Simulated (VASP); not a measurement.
A run of VASP 6.6.1 is set up as follows.

Contents of POSCAR:

```
MnO
1.0
    0.0000000000      2.2230000000      2.2230000000
    2.2230000000      0.0000000000      2.2230000000
    2.2230000000      2.2230000000      0.0000000000
Mn O
1 1
Direct
    0.0000000000      0.0000000000      0.0000000000
    0.5000000000      0.5000000000      0.5000000000
```

The input INCAR.step1:

```
SYSTEM = MnO
ALGO = Normal
EDIFF = 1E-5
ENCUT = 660
GGA = PE
GGA_COMPAT = .False.
ISMEAR = 0
ISPIN = 2
LASPH = .True.
LCHARG = .False.
LMAXMIX = 4
LREAL = .False.
LWAVE = .True.
MAGMOM = 0.05 -0.03
NBANDS = 20
NELM = 200
NUPDOWN = 0.0
PREC = Accurate
SIGMA = 0.1
```

The input INCAR.step2:

```
SYSTEM = MnO
ALGO = Normal
EDIFF = 1E-6
ENCUT = 660
GGA_COMPAT = .False.
ISIF = 2
ISMEAR = 0
ISPIN = 2
ISTART = 1
IVDW = 13
LASPH = .True.
LCHARG = .True.
LELF = .True.
LMAXMIX = 4
LMIXTAU = .True.
LORBIT = 11
LREAL = .False.
LVHAR = .True.
LWAVE = .False.
MAGMOM = 0.05 -0.03
METAGGA = R2SCAN
NBANDS = 20
NELM = 200
NUPDOWN = 0.0
PREC = Accurate
SIGMA = 0.1
VDW_A1 = 0.51559235
VDW_A2 = 5.77342911
VDW_S6 = 1.0
VDW_S8 = 0.6018749
```

File KPOINTS:

```
k-points
0
Gamma
  5 5 5
  0 0 0
```

Potentials or basis: VASP PAW PBE potentials, release 64 (Mn_pv, O).

Run with:

```bash
$ cat potpaw_PBE.64/Mn_pv/POTCAR potpaw_PBE.64/O/POTCAR > POTCAR
$ cp INCAR.step1 INCAR
$ mpirun -np 1 vasp_std > vasp.out
$ cp INCAR.step2 INCAR
$ mpirun -np 1 vasp_std > vasp.out
```

Predict the pressure.

-37.9 GPa.

Predict the dispersion energy per atom.

-0.119 eV.

Caveat: the k points lie up to 0.49 Å⁻¹ apart; the PAW data sets were made with another functional, which shifts forces and pressure a little; the total moment is fixed, so each spin has its own Fermi level.

Run time: the r2SCAN+D4 single point behind this (2 atoms in its input) took 94 s (wall time) on one MPI rank of Intel Xeon (Emerald Rapids). The host was shared, so the time is rough.
